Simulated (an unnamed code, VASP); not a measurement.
**TiO2 in VASP and in the unnamed code**

Contents of POSCAR:

```
TiO2
1.0
    5.1450000000      0.0000000000      0.0000000000
    0.0000000000      9.1850000000      0.0000000000
    0.0000000000      0.0000000000      5.4470000000
Ti O
8 16
Direct
    0.1386123597      0.1289852453      0.9055668835
    0.6386123597      0.3710147547      0.0944331165
    0.8613876403      0.6289852453      0.5944331165
    0.3613876403      0.8710147547      0.4055668835
    0.8613876403      0.8710147547      0.0944331165
    0.3613876403      0.6289852453      0.9055668835
    0.1386123597      0.3710147547      0.4055668835
    0.6386123597      0.1289852453      0.5944331165
    0.4646036592      0.2298972109      0.8912419732
    0.9646036592      0.2701027891      0.1087580268
    0.5353963408      0.7298972109      0.6087580268
    0.0353963408      0.7701027891      0.3912419732
    0.5353963408      0.7701027891      0.1087580268
    0.0353963408      0.7298972109      0.8912419732
    0.4646036592      0.2701027891      0.3912419732
    0.9646036592      0.2298972109      0.6087580268
    0.8160441053      0.0097724521      0.8506384302
    0.3160441053      0.4902275479      0.1493615698
    0.1839558947      0.5097724521      0.6493615698
    0.6839558947      0.9902275479      0.3506384302
    0.1839558947      0.9902275479      0.1493615698
    0.6839558947      0.5097724521      0.8506384302
    0.8160441053      0.4902275479      0.3506384302
    0.3160441053      0.0097724521      0.6493615698
```

File INCAR.step1:

```
  PREC = Accurate
  ENCUT = 520
  ISMEAR = -1
  SIGMA = 0.02
  LREAL = Auto
  LASPH = True
  NELM = 60
  NBANDS = 114
  GGA = PE
  ALGO = Normal
  EDIFF = 1E-4
  LWAVE = True
  LCHARG = False
  KPAR = 4
```

Contents of INCAR.step2:

```
  PREC = Accurate
  ENCUT = 520
  EDIFF = 1E-8
  ISMEAR = -1
  SIGMA = 0.02
  LREAL = Auto
  LASPH = True
  NELM = 60
  ALGO = Normal
  ISIF = 2
  LWAVE = False
  LCHARG = False
  METAGGA = R2SCAN
  LMIXTAU = True
  LEFG = True
  NBANDS = 114
  ISTART = 1
  KPAR = 4
```

File KPOINTS:

```
regular mesh
0
Gamma
  5 3 5
```

Input for the unnamed code:

```yaml
crystal:
  lattice:
    - [5.145, 0.0, 0.0]
    - [0.0, 9.185, 0.0]
    - [0.0, 0.0, 5.447]
  atoms:
    - { symbol: Ti, position: [0.1386123597, 0.1289852453, 0.9055668835] }
    - { symbol: Ti, position: [0.6386123597, 0.3710147547, 0.0944331165] }
    - { symbol: Ti, position: [0.8613876403, 0.6289852453, 0.5944331165] }
    - { symbol: Ti, position: [0.3613876403, 0.8710147547, 0.4055668835] }
    - { symbol: Ti, position: [0.8613876403, 0.8710147547, 0.0944331165] }
    - { symbol: Ti, position: [0.3613876403, 0.6289852453, 0.9055668835] }
    - { symbol: Ti, position: [0.1386123597, 0.3710147547, 0.4055668835] }
    - { symbol: Ti, position: [0.6386123597, 0.1289852453, 0.5944331165] }
    - { symbol: O, position: [0.4646036592, 0.2298972109, 0.8912419732] }
    - { symbol: O, position: [0.9646036592, 0.2701027891, 0.1087580268] }
    - { symbol: O, position: [0.5353963408, 0.7298972109, 0.6087580268] }
    - { symbol: O, position: [0.0353963408, 0.7701027891, 0.3912419732] }
    - { symbol: O, position: [0.5353963408, 0.7701027891, 0.1087580268] }
    - { symbol: O, position: [0.0353963408, 0.7298972109, 0.8912419732] }
    - { symbol: O, position: [0.4646036592, 0.2701027891, 0.3912419732] }
    - { symbol: O, position: [0.9646036592, 0.2298972109, 0.6087580268] }
    - { symbol: O, position: [0.8160441053, 0.0097724521, 0.8506384302] }
    - { symbol: O, position: [0.3160441053, 0.4902275479, 0.1493615698] }
    - { symbol: O, position: [0.1839558947, 0.5097724521, 0.6493615698] }
    - { symbol: O, position: [0.6839558947, 0.9902275479, 0.3506384302] }
    - { symbol: O, position: [0.1839558947, 0.9902275479, 0.1493615698] }
    - { symbol: O, position: [0.6839558947, 0.5097724521, 0.8506384302] }
    - { symbol: O, position: [0.8160441053, 0.4902275479, 0.3506384302] }
    - { symbol: O, position: [0.3160441053, 0.0097724521, 0.6493615698] }
kpoints:
  mp_grid: { grid: [5, 3, 5] }
scf:
  occupations: { method: fermi_dirac, width: 0.02 }
hamiltonian:
  xc: r2scan
  pseudopotentials: { kind: paw }
output:
  forces: true
  stress: true
  populations: true
  efg:
    quadrupole_moments_barn: { Ti: 0.247, O: -0.02558 }
    contact_densities: true
```

Alike in both runs: task electric field gradients; functional r2SCAN; k mesh 5 × 3 × 5; occupations fermi-dirac, width 0.02 eV; no spin polarisation.

```csv
,VASP,unnamed code
version,VASP 6.6.1,unnamed code
potentials or method,"VASP PAW PBE potentials, release 64 (Ti_sv, O)","plane-wave PAW, scalar-relativistic"
plane-wave cutoff (eV),520,500
valence electrons in the cell,192,192
```

The unnamed code gave:

```
gap on the k mesh at the Fermi level (eV)                     : 2.74
pressure (GPa)                                                : -0.2
traceless stress, the component that is largest in VASP (GPa) : -0.45
rms of the force components (eV/Å)                            : 0.037
size of Vzz on the site where it differs most (V/Å²)          : 21.3
```

What did VASP give for the same quantities?

gap on the k mesh at the Fermi level (eV): 2.76; pressure (GPa): 1.0; traceless stress, the component that is largest in VASP (GPa): -0.49; rms of the force components (eV/Å): 0.050; size of Vzz on the site where it differs most (V/Å²): 19.7.

VASP's potentials were made for PBE, not for r2SCAN. Atom by atom the forces differ by 0.045 eV/Å (rms over components).

How long it took:

|  | VASP | unnamed code |
| --- | --- | --- |
| wall time | not given | 30 s |
| run on | 4 cores (one MPI rank each) | 4 threads |
| processor | AMD EPYC 7R43 (Zen 3) | Arm Neoverse V2 |
| launch command | `mpirun -np 4 vasp_std > vasp.out` | `dft run input.yaml --threads 4 --pin off --max-ram 8192MiB --backend cpu --events-out ev --progress --plain --runs-dir out` |

Each time is that of a single run on a host shared with other jobs, which can slow it. A run may also have computed things that aren't shown. The unnamed code was a development build.
